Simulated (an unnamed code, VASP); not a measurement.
Two plane-wave programs on Ga2GeSe2

INCAR

```
  ALGO = Normal
  EDIFF = 1E-6
  ENCUT = 520
  GGA = PE
  ISIF = 2
  ISMEAR = 0
  LASPH = True
  LCHARG = False
  LREAL = False
  LWAVE = False
  NBANDS = 34
  NELM = 100
  PREC = Accurate
  SIGMA = 0.1
```

File KPOINTS:

```
k-points
0
Gamma
  6 6 2
```

Contents of POSCAR:

```
Ga2GeSe2
1.0
    4.3829737600      0.0000000000      0.0000000000
   -2.1914868800      3.7957666200      0.0000000000
    0.0000000000      0.0000000000      7.6135194200
Ga Ge Se
2 1 2
Direct
    0.3333333300      0.6666666700      0.2684000100
    0.6666666700      0.3333333300      0.7315999900
    0.0000000000      0.0000000000      0.0000000000
    0.3333333300      0.6666666700      0.6383000000
    0.6666666700      0.3333333300      0.3617000000
```

Input for the unnamed code:

```yaml
crystal:
  lattice:
    - [4.38297376, 0.0, 0.0]
    - [-2.19148688, 3.79576662, 0.0]
    - [0.0, 0.0, 7.61351942]
  atoms:
    - { symbol: Ga, position: [0.33333333, 0.66666667, 0.26840001] }
    - { symbol: Ga, position: [0.66666667, 0.33333333, 0.73159999] }
    - { symbol: Ge, position: [0.0, 0.0, 0.0] }
    - { symbol: Se, position: [0.33333333, 0.66666667, 0.6383] }
    - { symbol: Se, position: [0.66666667, 0.33333333, 0.3617] }
basis:
  ecutwfc: 420
kpoints:
  mp_grid: { grid: [6, 6, 2] }
hamiltonian:
  xc: pbe
scf:
  occupations: { method: gaussian, width: 0.1 }
  lower_state_search: "off"
output:
  forces: true
  stress: true
  eigenvalues: true
```

Change from the starting cell: species swapped into the EuAl2Ge2 type (P-3m1, No. 164).

Alike in both runs: task single point; functional PBE; k mesh 6 × 6 × 2; occupations gaussian, width 0.1 eV; no spin polarisation.

```csv
,VASP,unnamed code
version,VASP 6.6.1,unnamed code
potentials or method,"VASP PAW PBE potentials, release 64 (Ga_d, Ge_d, Se)","scalar-relativistic, plane waves, PAW"
plane-wave cutoff (eV),520,420
valence electrons in the cell,52,72
```

```tsv
	VASP	unnamed code	unnamed code less VASP
gap on the k mesh at the Fermi level (eV)	none	none	-
pressure (GPa)	-1.7	-1.8	-0.08
traceless stress, the component that is largest in VASP (GPa)	0.63	0.67	+0.031
rms of the force components (eV/Å)	0.266	0.263	-0.0030
```

Atom by atom the forces differ by 0.003 eV/Å (rms over components). A gap of «none» marks a metal or a gap that the smearing closes. VASP's potentials hold 52 valence electrons a cell and the unnamed code's 72, so a difference there can come from the potentials and not from the codes.

The k mesh is coarse, so the values compare programs but aren't converged.

How long it took:

|  | unnamed code | VASP |
| --- | --- | --- |
| wall time | 9 s | not given |
| run on | 1 thread | 1 core |
| processor | Intel Xeon at 2.5 GHz (Skylake/Cascade Lake) | Intel Xeon 8259CL |
| launch command | `dft run input.yaml --threads 1 --pin off --max-ram 2560MiB --backend cpu --events-out ev --progress --plain --runs-dir out` | `mpirun -np 1 vasp_std > vasp.out` |

Each time is that of a single run on a shared host, so it is rough. A time includes anything else that the run computed. The unnamed code was a development build.
